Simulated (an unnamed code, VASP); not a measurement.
# Two plane-wave programs on CdS

```xyz
2
Lattice="0.0000 2.8570 2.8570 2.8570 0.0000 2.8570 2.8570 2.8570 0.0000" Properties=species:S:1:pos:R:3 pbc="T T T"
Cd    0.0000    0.0000    0.0000
S     4.2854    4.2854    4.2854
```

Alike in both runs: task single point; functional PBE; k mesh 8 × 8 × 8; occupations fermi-dirac, width 0.05 eV; non-collinear spin, spin-orbit coupling.

|  | VASP | unnamed code |
| --- | --- | --- |
| version | VASP 6.6.1 | unnamed code |
| potentials or method | VASP PAW PBE potentials, release 64 (Cd_sv_GW, S) | unnamed-code PAW |
| plane-wave cutoff (eV) | 630 | 420 |
| valence electrons in the cell | 26 | 26 |

The unnamed code gave:

| Quantity | Value |
| --- | --- |
| pressure (GPa) | 7.5 |

Problem. Estimate VASP's values.

Solution. Pressure (GPa): 7.4.

How long it took:

|  | VASP | unnamed code |
| --- | --- | --- |
| wall time | not given | 3 s |
| run on | 1 core | 2 threads |
| processor | Intel Xeon Platinum 8488C (Sapphire Rapids) | AMD EPYC 7B13 (Zen 3) |
| launch command | `mpirun -np 1 vasp_ncl > vasp.out` | `dft run input.yaml --threads 2 --pin off --max-ram 5120MiB --backend cpu --events-out ev --progress --plain --runs-dir out` |

Each run was timed once on a shared host, so it is rough. A time includes anything else that the run computed. The unnamed code was a development build.
